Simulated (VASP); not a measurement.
Write the native input for VASP 6.6.1 that does the following.

```
Task                   : relaxation of cell and atoms
Functional             : PBEsol
Potentials or basis    : VASP PAW PBE potentials, release 64 (Mo_sv, S)
Cutoff                 : 500 eV
k mesh                 : 12 × 12 × 1
Occupations            : fermi-dirac, width 0.02 eV
Spin                   : no spin polarisation
Dipole correction      : yes
Further INCAR settings : ALGO = Normal; EDIFF = 1e-07; NELMDL = -8; IBRION = 2; EDIFFG = -0.005; NSW = 80; ISIF = 3
```

The structure of MoS2 lies in POSCAR:

```
MoS2
1.0
    3.1851968054      0.0000000000      0.0000000000
   -1.5925984027      2.7584613495      0.0000000000
    0.0000000000      0.0000000000     30.5725179208
Mo S
1 2
Direct
    0.3333333333      0.6666666667      0.2943820337
    0.6666666667      0.3333333333      0.3454923977
    0.6666666667      0.3333333333      0.2432716697
```

These files were run (other wordings do the same):

INCAR

```
PREC     = Accurate       # precision mode
ENCUT    = 500            # plane-wave cutoff, eV
EDIFF    = 1E-7           # SCF threshold, eV
ISMEAR   = -1             # smearing method
SIGMA    = 0.02           # smearing width, eV
LREAL    = F              # projectors in reciprocal space
LASPH    = T              # aspherical terms in the spheres
NELM     = 120            # most SCF steps
ALGO     = Normal         # electronic algorithm
ISIF     = 3              # what is computed and relaxed
LWAVE    = F              # write WAVECAR
LCHARG   = F              # write CHGCAR
LDIPOL   = T            
IDIPOL   = 3            
DIPOL    = 0.5 0.5 0.294
GGA      = PS             # functional
IBRION   = 2              # ionic algorithm
NSW      = 80             # ionic steps
EDIFFG   = -0.005         # ionic threshold
GGA_COMPAT= F            
NELMIN   = 4            
NELMDL   = -8           
LATTICE_CONSTRAINTS= .TRUE. .TRUE. .FALSE.
```

KPOINTS

```
Automatic mesh
0
Gamma
  12 12 1
```

Potentials or basis: VASP PAW PBE potentials, release 64 (Mo_sv, S).

Launch:

```console
$ cat potpaw_PBE.64/Mo_sv/POTCAR potpaw_PBE.64/S/POTCAR > POTCAR
$ mpirun -np 1 vasp_std > vasp.out
```

It gave:

```yaml
Relaxed_cell: a = 3.140 Å, b = 3.140 Å, c = 30.573 Å, α = 90.00°, β = 90.00°, γ = 120.00°
Space_group_after_relaxing_to_0.1_Å: P-6m2 (No. 187)
Energy_gained_by_relaxing: 8.5 meV/atom
Ionic_steps: 9
Band_gap_on_the_k_mesh: 1.81 eV
```

Caveat: the relaxation moved the vacuum too, so the length across it says nothing of the material.

Run time: 8.5 min on 1 thread of Intel(R) Xeon(R) Platinum 8259CL CPU @ 2.50GHz (Skylake/Cascade Lake) (shared host), peak memory 0.41 GiB.
